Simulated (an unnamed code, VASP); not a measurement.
# Cu: VASP beside the unnamed code

The input INCAR:

```
SYSTEM = Cu
ALGO = Normal
EDIFF = 1E-6
ENCUT = 520
ISIF = 2
ISMEAR = 1
LASPH = .TRUE.
LCHARG = .FALSE.
LREAL = .FALSE.
LWAVE = .FALSE.
NBANDS = 12
NELM = 80
PREC = Accurate
SIGMA = 0.03
```

KPOINTS

```
k-points
0
G
  15 15 15
  0 0 0
```

POSCAR

```
Cu
1.0
    0.0000000000      1.7588202533      1.7588202533
    1.7588202533      0.0000000000      1.7588202533
    1.7588202533      1.7588202533      0.0000000000
Cu
1
Direct
    0.0000000000      0.0000000000      0.0000000000
```

Input for the unnamed code:

```yaml
crystal:
  lattice:
    - [0.0, 1.7588202533, 1.7588202533]
    - [1.7588202533, 0.0, 1.7588202533]
    - [1.7588202533, 1.7588202533, 0.0]
  atoms:
    - { symbol: Cu, position: [0.0, 0.0, 0.0] }
hamiltonian:
  xc: lda
  pseudopotentials:
    kind: paw
    paw:
      Cu: "pseudopotentials/Cu.paw"
basis:
  ecutwfc: 420
  fft_grid_basis: typed
kpoints:
  mp_grid: { grid: [15, 15, 15], shift: [0, 0, 0] }
magnetization:
  spin_polarized: false
scf:
  occupations: { method: methfessel_paxton, width: 0.03 }
  lower_state_search: "off"
output:
  stress: true
```

Alike in both runs: task single point; functional LDA; k mesh 15 × 15 × 15; occupations methfessel-paxton of order 1, width 0.03 eV; no spin polarisation.

|  | VASP | unnamed code |
| --- | --- | --- |
| version | VASP 6.6.1 | unnamed code |
| potentials or method | VASP PAW LDA potentials, release 64 (Cu), cutoff 520 eV | plane waves (420 eV) with PAW, scalar-relativistic |
| valence electrons in the cell | 11 | 19 |

The unnamed code gave:

```
pressure (GPa) : -0.1
```

Problem. Which values does VASP return?

Solution. Pressure (GPa): 0.7.

LDA's correlation is that of Perdew and Zunger in VASP and of Perdew and Wang (1992) in the unnamed code. VASP's potentials hold 11 valence electrons a cell and the unnamed code's 19, so a difference there can come from the potentials and not from the codes.

How long it took:

|  | VASP | unnamed code |
| --- | --- | --- |
| wall time | not given | 1.3 s |
| run on | 1 core | 2 threads |
| processor | Intel Xeon 6975P-C | Arm Neoverse N1 |
| launch command | `mpirun -np 1 vasp_std > vasp.out` | `dft run input.yaml --threads 2 --pin off --max-ram 5120MiB --backend cpu --events-out ev --progress --plain --runs-dir out` |

Each run was timed once on a host shared with other jobs, which can slow it. A time includes anything else that the run computed. The unnamed code was a development build.
